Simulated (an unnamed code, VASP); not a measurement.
## One calculation of CoSi2, two programs

```
Co Si
1.0
     0.00000    2.67995    2.67995
     2.67995    0.00000    2.67995
     2.67995    2.67995    0.00000
Co Si
1 2
Direct
  0.00000 0.00000 0.00000
  0.25000 0.25000 0.25000
  0.75000 0.75000 0.75000
```

Alike in both runs: functional PBE; k mesh 11 × 11 × 11; occupations fermi-dirac, width 0.1 eV; no spin polarisation.

The unnamed code relaxed the structure, and its values are those at the end. VASP's run is a single point on that final structure, the one shown.

```csv
,VASP,unnamed code
version,VASP 6.6.1,unnamed code
potentials or method,"VASP PAW PBE potentials, release 64 (Co, Si)","PAW with the unnamed code's default frozen-core files, scalar-relativistic"
plane-wave cutoff (eV),520,420
valence electrons in the cell,17,25
```

|  | VASP | unnamed code | unnamed code less VASP |
| --- | --- | --- | --- |
| pressure (GPa) | -0.2 | 0.0 | +0.23 |

With one functional, cell and mesh, what is left measures potentials, basis and numerics. VASP's potentials hold 17 valence electrons a cell and the unnamed code's 25, so a difference there can come from the potentials and not from the codes.

How long it took:

- unnamed code: 5.5 s of wall time on 2 threads of an Intel Xeon at 2.7 GHz, started by `dft run input.yaml --threads 2 --pin off --max-ram 5120MiB --backend cpu --events-out ev --progress --plain --runs-dir out`.

Each run was timed once on a shared host, so it is rough. The unnamed code's time covers its whole relaxation, of 5 steps. The unnamed code was a development build.
